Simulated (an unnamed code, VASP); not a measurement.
**B4PdRu2 in VASP and in the unnamed code**

```
CELL_PARAMETERS angstrom
3.91165 0.00000 0.00000
0.00000 3.91165 0.00000
0.00000 0.00000 7.29327
ATOMIC_POSITIONS crystal
B 0.30010 0.00000 0.50000
B 0.69990 0.00000 0.50000
B 0.00000 0.30010 0.50000
B 0.00000 0.69990 0.50000
Ru 0.50000 0.50000 0.33368
Ru 0.50000 0.50000 0.66632
Pd 0.50000 0.50000 0.00000
```

Alike in both runs: functional PBE; k mesh 4 × 4 × 3; occupations gaussian, width 0.2 eV; no spin polarisation.

The unnamed code relaxed the structure, and its values are those at the end. VASP's run is a single point on that final structure, the one shown.

|  | VASP | unnamed code |
| --- | --- | --- |
| version | VASP 6.6.1 | unnamed code |
| potentials or method | VASP PAW PBE potentials, release 64 (B, Ru_pv, Pd) | scalar-relativistic, plane waves, PAW |
| plane-wave cutoff (eV) | 500 | 420 |
| valence electrons in the cell | 50 | 62 |

|  | VASP | unnamed code | unnamed code less VASP |
| --- | --- | --- | --- |
| gap on the k mesh at the Fermi level (eV) | none | none | - |
| pressure (GPa) | 0.0 | 0.0 | -0.06 |
| rms of the force components (eV/Å) | 0.020 | 0.011 | -0.0099 |

A gap of «none» marks a metal or a gap that the smearing closes. The functional is the same, so the differences come from potentials, cutoffs and numerics. VASP's potentials hold 50 valence electrons a cell and the unnamed code's 62, so a difference there can come from the potentials and not from the codes.

The k mesh is coarse, so the values compare programs but aren't converged.

How long it took:

|  | VASP | unnamed code |
| --- | --- | --- |
| wall time | not given | 43 s |
| run on | 1 core | 1 thread |
| processor | Intel Xeon (Emerald Rapids) | Intel Xeon Platinum 8375C (Ice Lake) |
| launch command | `mpirun -np 1 vasp_std > vasp.out` | `dft run input.yaml --threads 1 --pin off --max-ram 2560MiB --backend cpu --events-out ev --progress --plain --runs-dir out` |

Each run was timed once on a shared host, so it is rough. The unnamed code's time covers its whole relaxation, of 14 steps. The unnamed code was a development build. These times show the scale of the cost.
